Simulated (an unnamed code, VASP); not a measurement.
# Two plane-wave programs on SiC

```
Si C
1.0
     3.07536    0.00000    0.00000
    -1.53768    2.66334    0.00000
     0.00000    0.00000    5.14907
Si C
2 2
Cartesian
  0.0000 1.7756 0.0019
  1.5377 0.8878 2.5764
  0.0000 1.7756 1.9291
  1.5377 0.8878 4.5036
```

Change from the starting cell: uniaxial_z strain +2.0%.

Alike in both runs: task single point; functional HSE06; k mesh 6 × 6 × 4; no spin polarisation.

|  | VASP | unnamed code |
| --- | --- | --- |
| version | VASP 6.6.1 | unnamed code |
| potentials or method | VASP PAW PBE potentials, release 64 (Si, C) | plane waves, PAW |
| plane-wave cutoff (eV) | 520 | 420 |
| occupations | gaussian, width 0.01 eV | fixed |
| valence electrons in the cell | 16 | 16 |

|  | VASP | unnamed code | unnamed code less VASP |
| --- | --- | --- | --- |
| gap on the k mesh at the Fermi level (eV) | 3.06 | 3.06 | -0.001 |
| pressure (GPa) | -5.8 | -5.4 | +0.35 |
| traceless stress, the component that is largest in VASP (GPa) | -7.02 | -7.02 | +0.001 |
| rms of the force components (eV/Å) | 0.007 | 0.006 | -0.0008 |

Atom by atom the forces differ by 0.001 eV/Å (rms over components). The unnamed code's warnings: stress exchange threshold loose, stress scf threshold loose.

How long it took:

|  | VASP | unnamed code |
| --- | --- | --- |
| wall time | not given | 26 s |
| run on | 1 core | 2 threads |
| processor | AMD EPYC 9R45 (Zen 5) | AMD EPYC 7R13 (Zen 3) |
| GPUs | none | 1 NVIDIA H100 GPU |
| launch command | `mpirun -np 1 vasp_std > vasp.out` | not recorded |

Each run was timed once on a shared host, so it is rough. A run may also have computed things that aren't shown. The unnamed code was a development build.
